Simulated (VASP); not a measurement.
# BN (P1) in VASP: notebook, part 2 of 2

VASP 6.6.1. Earlier steps stand in the parts before.

## (3) Single point, PBEsol (the part above a cut slid along it)

File INCAR:

```
SYSTEM = BN
PREC     = Accurate       ! precision mode
ENCUT    = 600            ! plane-wave cutoff, eV
EDIFF    = 1E-6           ! SCF threshold, eV
ISMEAR   = 0              ! smearing method
SIGMA    = 0.05           ! smearing width, eV
LREAL    = .FALSE.        ! projectors in reciprocal space
LASPH    = .TRUE.         ! aspherical terms in the spheres
NELM     = 120            ! most SCF steps
ALGO     = Normal         ! electronic algorithm
ISIF     = 2              ! what is computed and relaxed
LWAVE    = .FALSE.        ! write WAVECAR
LCHARG   = .FALSE.        ! write CHGCAR
GGA      = PS             ! functional
NBANDS   = 36             ! bands
GGA_COMPAT= .FALSE.
```

File KPOINTS:

```
Automatic mesh
0
G
  10 10 2
  0 0 0
```

File POSCAR:

```
BN
1.0
    1.8026024952     -1.8026024952      0.0000000000
    1.8026024952      0.0000000000     -1.8026024952
    9.1632293505      6.6095424823      5.8584581093
B N
6 6
Direct
    0.2569555556      0.1614833333      0.2291333333
    0.6458444444      0.6198166667      0.0624666667
   -0.1319333333     -0.2968500000      0.3958000000
    0.0902888889     -0.2135166667      0.7291333333
    0.4791777778      0.2448166667      0.5624666667
   -0.2986000000      0.3281500000      0.8958000000
    0.5208444444      0.3385666667      0.4374666667
    0.9097333333      0.7969000000      0.2708000000
    0.1319555556     -0.1197666667      0.6041333333
    0.3541777778     -0.0364333333      0.9374666667
   -0.2569333333     -0.5781000000      0.7708000000
    0.2986222222      0.2552333333      0.1041333333
```

Potentials or basis: VASP PAW PBE potentials, release 64 (B, N).

On the command line:

```sh
$ cat potpaw_PBE.64/B/POTCAR potpaw_PBE.64/N/POTCAR > POTCAR
$ mpirun -np 1 vasp_std > vasp.out
```

OUTCAR:

```text
SYSTEM = BN
   PREC = Accurate
   ENCUT = 600
   EDIFF = 1E-6
   ISMEAR = 0
   LREAL = .FALSE.
   LASPH = .TRUE.
   NELM = 120
   ISIF = 2
   GGA = PS

 ion  position               nearest neighbor table
   1  0.257  0.161  0.229-  12 1.56   8 1.56   8 1.56   8 1.56
   2  0.646  0.620  0.062-  12 1.56  12 1.56  12 1.56  10 1.74
   3  0.868  0.703  0.396-   8 1.56   7 1.56   7 1.56   7 1.56
   4  0.090  0.786  0.729-  11 1.56   9 1.56  11 1.56  11 1.56
   5  0.479  0.245  0.562-   9 1.56   9 1.56   9 1.56   7 1.56
   6  0.701  0.328  0.896-  10 1.56  11 1.56  10 1.56  10 1.56
   7  0.521  0.339  0.437-   5 1.56   3 1.56   3 1.56   3 1.56
   8  0.910  0.797  0.271-   3 1.56   1 1.56   1 1.56   1 1.56
   9  0.132  0.880  0.604-   5 1.56   5 1.56   5 1.56   4 1.56
  10  0.354  0.964  0.937-   6 1.56   6 1.56   6 1.56   2 1.74
  11  0.743  0.422  0.771-   4 1.56   6 1.56   4 1.56   4 1.56
  12  0.299  0.255  0.104-   2 1.56   2 1.56   2 1.56   1 1.56

  LATTYP: Found a triclinic cell.
 ALAT       =     2.5492648963
 B/A-ratio  =     1.7320508076
 C/A-ratio  =     4.9504489134
 COS(alpha) =     0.0145782302
 COS(beta)  =     0.0841674511
 COS(gamma) =     0.8660254038

  Lattice vectors:

 A1 = (  -1.8026024952,   0.0000000000,   1.8026024952)
 A2 = (  -3.6052049904,   1.8026024952,   1.8026024952)
 A3 = (  -7.3606268553,  -8.4121449775,  -5.8584581093)

Analysis of symmetry for initial positions (statically):
=====================================================================
 Subroutine PRICEL returns:
 Original cell was already a primitive cell.

 Routine SETGRP: Setting up the symmetry group for a
 triclinic supercell.

 Subroutine GETGRP returns: Found  1 space group operations
 (whereof  1 operations were pure point group operations)
 out of a pool of  2 trial point group operations.

The static configuration has the point symmetry C_1 .

Analysis of symmetry for dynamics (positions and initial velocities):
=====================================================================
 Subroutine PRICEL returns:
 Original cell was already a primitive cell.

 Routine SETGRP: Setting up the symmetry group for a
 triclinic supercell.

 Subroutine GETGRP returns: Found  1 space group operations
 (whereof  1 operations were pure point group operations)
 out of a pool of  2 trial point group operations.

The dynamic configuration has the point symmetry C_1 .

 Subroutine INISYM returns: Found  1 space group operations
 (whereof  1 operations are pure point group operations),
 and found     1 'primitive' translations

----------------------------------------------------------------------------------------

                                     Primitive cell

  volume of cell :      70.2880

  direct lattice vectors                    reciprocal lattice vectors
     1.802602495 -1.802602495  0.000000000     0.169508007 -0.385245469  0.169508007
     1.802602495  0.000000000 -1.802602495     0.150245733  0.150245733 -0.404507743
     9.163229350  6.609542482  5.858458109     0.046229456  0.046229456  0.046229456

  length of vectors
     2.549264896  2.549264896 12.726836032     0.453740014  0.456918017  0.080071767

[... 60 lines left out ...]
  0.300000  0.000000  0.000000      2.000000
  0.400000  0.000000  0.000000      2.000000
  0.500000  0.000000  0.000000      1.000000
[... 16 lines left out ...]
 -0.400000  0.200000 -0.000000      2.000000
 -0.300000  0.200000 -0.000000      2.000000
 [... further k-points ...]
   k-points           NKPTS =    104   k-points in BZ     NKDIM =    104   number of bands    NBANDS=     36
   number of dos      NEDOS =    301   number of ions     NIONS =     12
   total plane-waves  NPLWV =  43200
   dimension x,y,z NGX =    20 NGY =   20 NGZ =  108
   dimension x,y,z NGXF=    40 NGYF=   40 NGZF=  216
   ions per type =               6   6
   NGX,Y,Z   is equivalent  to a cutoff of  13.04, 13.04, 14.11 a.u.
   NGXF,Y,Z  is equivalent  to a cutoff of  26.09, 26.09, 28.22 a.u.
 SYSTEM =  BN
   PREC   = accura    normal or accurate (medium, high low for compatibility)
   ISTART =      0    job   : 0-new  1-cont  2-samecut
   ICHARG =      2    charge: 1-file 2-atom 10-const
   ISPIN  =      1    spin polarized calculation?
   LNONCOLLINEAR =      F non collinear calculations
   LSORBIT =      F    spin-orbit coupling
   LASPH  =      T    aspherical Exc in radial PAW
   ENCUT  =  600.0 eV  44.10 Ry    6.64 a.u.   5.09  5.09 25.42*2*pi/ulx,y,z
   NELM   =    120;   NELMIN=  2; NELMDL= -5     # of ELM steps
   EDIFF  = 0.1E-05   stopping-criterion for ELM
   LREAL  =      F    real-space projection
   EDIFFG = 0.1E-04   stopping-criterion for IOM
   NSW    =      0    number of steps for IOM
   IBRION =     -1    ionic relax: 0-MD 1-quasi-New 2-CG
   NFREE  =      0    steps in history (QN), initial steepest desc. (CG)
   ISIF   =      2    stress and relaxation
   ISYM   =      2    0-nonsym 1-usesym 2-fastsym
   POTIM  = 0.5000    time-step for ionic-motion
   TEBEG  =    0.0;   TEEND  =   0.0 temperature during run
   PSTRESS=    0.0 pullay stress
   NELECT =      48.0000    total number of electrons
   NUPDOWN=      -1.0000    fix difference up-down
   EMIN   =  10.00;   EMAX   =-10.00  energy-range for DOS
   EFERMI =   0.00;   METHOD = LEGACY
   ISMEAR =     0;   SIGMA  =   0.05  broadening in eV -4-tet -1-fermi 0-gaus
   EFERMI_NEDOS =   21; number of points for ismear=-14 and -15
   IALGO  =     38    algorithm
   IMIX   =      4    mixing-type and parameters
     AMIX     =   0.40;   BMIX     =  1.00
     AMIX_MAG =   1.60;   BMIX_MAG =  1.00
  volume/ion in A,a.u.               =       5.86        39.53
  Fermi-wavevector in a.u.,A,eV,Ry     =   1.441656  2.724334 28.277953  2.078371
  Thomas-Fermi vector in A             =   2.560263
   LORBIT       =      0    0 simple, 1 ext, 2 COOP (PROOUT), +10 PAW based schemes
   GGA     = PS    functional components
   LHFCALC =     F    Hartree Fock is set to
   AEXX    =    0.0000 exact exchange contribution
   IVDW    =     0    specifies the selected vdW correction
   LEPSILON=     F    determine dielectric tensor
   LRPA    =     F    only Hartree local field effects (RPA)
 non-spin polarized calculation
 Gauss-broadening in eV      SIGMA  =   0.05
  energy-cutoff  :      600.00
  volume of cell :       70.29
 maximum number of plane-waves:      2363
   NGX = 11   NGY = 11   NGZ = 51

 number of electron      47.9999995 magnetization

 Free energy of the ion-electron system (eV)
  ---------------------------------------------------
  ext. energy  EPLUGINS =         0.00000000
  ---------------------------------------------------
  free energy    TOTEN  =      -108.61411622 eV

  energy without entropy =     -108.61411622  energy(sigma->0) =     -108.61411622

 E-fermi :   8.1133     XC(G=0): -13.0750

 val. band max:        7.8950014647   @ k =   0.0000   0.0000   0.0000
 cond. band min:      10.6254177442   @ k =   0.5000   0.0000   0.0000
 fundamental gap:      2.7304162796
 Fermi energy:         8.1132625457

 k-point     1 :       0.0000    0.0000    0.0000
  band No.  band energies     occupation
      1     -12.9006      2.00000
      2     -12.2256      2.00000
      3     -12.0951      2.00000
      4     -10.3327      2.00000
      5     -10.1952      2.00000
      6      -8.4936      2.00000
[... 925 lines left out ...]
     35      20.0067      0.00000
     36      20.2004      0.00000

 [... further k-points ...]
[... 5 lines left out ...]
  --------------------------------------------------------------------------------------
  -------------------------------------------------------------------------------------
  Total        1.2715282      3.4231277     -4.1960534      3.9937630      2.2791938     -2.6584244
  in kB       28.9838062     78.0283694    -95.6467985     91.0356975     51.9530059    -60.5973650
  external PRESSURE =       3.7884590 kB  Pullay stress =       0.0000000 kB

 VOLUME and BASIS-vectors are now :
 -----------------------------------------------------------------------------
  energy-cutoff  :      600.00
  volume of cell :       70.29
      direct lattice vectors                 reciprocal lattice vectors
     1.802602495 -1.802602495  0.000000000     0.169508007 -0.385245469  0.169508007
     1.802602495  0.000000000 -1.802602495     0.150245733  0.150245733 -0.404507743
     9.163229350  6.609542482  5.858458109     0.046229456  0.046229456  0.046229456

 POSITION                                       TOTAL-FORCE (eV/Angst)
 -----------------------------------------------------------------------------------
      2.85388      1.05128      1.05128         0.199393      0.192691      0.011575
      2.85388     -0.75132     -0.75132        -0.586845      2.413972     -1.575911
      6.45909      1.05128      1.05128         0.067173      0.079627      0.057325
      8.26169      4.65648      2.85388         0.053649      0.087778      0.040684
      6.45909      2.85388      2.85388         0.065348      0.068959      0.063699
     10.06429      4.65648      4.65648        -0.365298      0.187053     -0.052099
      5.55778      1.95258      1.95258        -0.065698     -0.066912     -0.067662
      5.55778      0.14998      0.14998        -0.068488     -0.035189     -0.088279
      7.36039      3.75518      1.95258        -0.063062     -0.086936     -0.054261
     10.96559      5.55778      3.75518         0.183487     -2.633537      1.624388
      9.16299      3.75518      3.75518        -0.068862     -0.337947      0.041160
      1.95258      0.14998      0.14998         0.649205      0.130442     -0.000620
 -----------------------------------------------------------------------------------
    total drift:                               -0.000169      0.000007     -0.000117

  FREE ENERGIE OF THE ION-ELECTRON SYSTEM (eV)
  ---------------------------------------------------
  free  energy   TOTEN  =      -108.6141162184 eV

  energy  without entropy=     -108.6141162184  energy(sigma->0) =     -108.61411622
```

It took 6.6 min on 1 thread of Oxide Virtual Turin-like, shared host; peak memory 0.31 GiB.

What came out:

```
Free energy            : -108.6141 eV
Pressure               : 0.4 GPa
Largest force          : 3.100 eV/Å
Band gap on the k mesh : 2.73 eV (least direct gap 3.97 eV)
```

Forces in eV/Å, atoms in the order of the input:
```
B    0.199  0.193  0.012
B   -0.587  2.414 -1.576
B    0.067  0.080  0.057
B    0.054  0.088  0.041
B    0.065  0.069  0.064
B   -0.365  0.187 -0.052
N   -0.066 -0.067 -0.068
N   -0.068 -0.035 -0.088
N   -0.063 -0.087 -0.054
N    0.183 -2.634  1.624
N   -0.069 -0.338  0.041
N    0.649  0.130 -0.001
```

Caveat: the cell differs from its parent crystal (the part above a cut slid along it); the stress differs along the axes, from -10 to 8 GPa; the PAW data sets were made with another functional, which shifts forces and pressure a little. A k mesh can miss the band edges.
